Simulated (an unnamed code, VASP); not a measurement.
## Two plane-wave programs on As

```
CELL_PARAMETERS angstrom
0.00000 2.09161 2.09161
2.09161 0.00000 2.09161
2.09161 2.09161 0.00000
ATOMIC_POSITIONS crystal
As 0.00000 0.00000 0.00000
```

Alike in both runs: task relaxation of cell and atoms; functional BLYP; k mesh 13 × 13 × 13; occupations fermi-dirac, width 0.1 eV; no spin polarisation.

|  | VASP | unnamed code |
| --- | --- | --- |
| version | VASP 6.6.1 | unnamed code |
| potentials or method | VASP PAW PBE potentials, release 64 (As), cutoff 500 eV | plane waves (420 eV) with PAW, scalar-relativistic |
| valence electrons in the cell | 5 | 15 |

The unnamed code gave:

* relaxed volume (Å³/atom): 21.44
* relaxed cell length with the largest relative difference (Å): 3.118

**Question.** What did VASP give for the same quantities?

**Answer.** Relaxed volume (Å³/atom): 21.51; relaxed cell length with the largest relative difference (Å): 3.122.

VASP's potentials were made for PBE, not for BLYP. VASP's potentials hold 5 valence electrons a cell and the unnamed code's 15, so a difference there can come from the potentials and not from the codes.

Noted on VASP's run: the volume moved by over 15 %.
